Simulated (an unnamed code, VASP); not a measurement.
## One calculation of KBr, two programs

```
CELL_PARAMETERS angstrom
4.51324 0.00000 0.00000
-2.25662 3.90858 0.00000
0.00000 0.00000 7.93905
ATOMIC_POSITIONS crystal
K 0.00000 0.00000 0.00000
K 0.00000 0.00000 0.50000
Br 0.33333 0.66667 0.25000
Br 0.66667 0.33333 0.75000
```

Alike in both runs: task single point; functional r2SCAN; k mesh 6 × 6 × 4; no spin polarisation.

```csv
,VASP,unnamed code
version,VASP 6.6.1,unnamed code
potentials or method,"VASP PAW PBE potentials, release 64 (K_sv, Br)","plane waves, PAW"
plane-wave cutoff (eV),520,500
occupations,"gaussian, width 0.01 eV",fixed
valence electrons in the cell,32,32
```

|  | VASP | unnamed code | unnamed code less VASP |
| --- | --- | --- | --- |
| gap on the k mesh at the Fermi level (eV) | 5.08 | 5.08 | -0.002 |
| pressure (GPa) | 0.6 | 0.6 | 0.00 |

VASP's potentials were made for PBE, not for r2SCAN.

Time and hardware:

|  | VASP | unnamed code |
| --- | --- | --- |
| wall time | not given | 4.3 s |
| run on | 1 core | 2 threads |
| processor | Intel Xeon 6975P-C (Granite Rapids) | Arm Neoverse V1 |
| launch command | `mpirun -np 1 vasp_std > vasp.out` | `dft run input.yaml --threads 2 --pin off --max-ram 2764MiB --backend cpu --events-out ev --progress --plain --runs-dir out` |

Each run was timed once on a shared host, so it is rough. A run may also have computed things that aren't shown. The unnamed code was a development build. These times show the scale of the cost.
